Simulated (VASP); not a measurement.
The system is BeTe.

```
Be Te
1.0
     0.00000    2.82862    2.94205
     2.82862    0.00000    2.94205
     2.82862    2.82862    0.00000
Be Te
1 1
Direct
  0.00000 0.00000 0.00000
  0.25000 0.25000 0.25000
```

This cell differs from its parent crystal: uniaxial z strain +4.0%.

Base run:

* Program: VASP 6.6.1
* Functional: r2SCAN
* Potentials or basis: VASP PAW PBE potentials, release 64 (Be, Te)
* Cutoff: 520 eV
* k mesh: 8 × 8 × 8
* Occupations: gaussian, width 0.01 eV
* Spin: no spin polarisation

Its results: band gap on the k mesh 2.30 eV (least direct gap 3.98 eV); pressure -2.0 GPa.

The run is repeated on the same cell with these changes: functional from r2SCAN to PBE; occupations from gaussian, width 0.01 eV to fermi-dirac, width 0.02 eV. What comes out?

Band gap on the k mesh 1.95 eV (least direct gap 3.36 eV); pressure -1.8 GPa.

Caveats: spin-orbit coupling is left out, which moves the levels of the heavy elements; the PAW data sets were made with another functional, which shifts forces and pressure a little (at least some runs).

A k mesh can miss the band edges.

Wall-clock times with 2 atoms in the input: PBE single point, 49 s; r2SCAN single point, 2.5 min. They ran on one MPI rank of Intel Xeon Platinum 8259CL (Skylake/Cascade Lake). Launch command: `mpirun -np 1 vasp_std > vasp.out`. This isn't a like-for-like benchmark. The hosts were shared with other jobs.
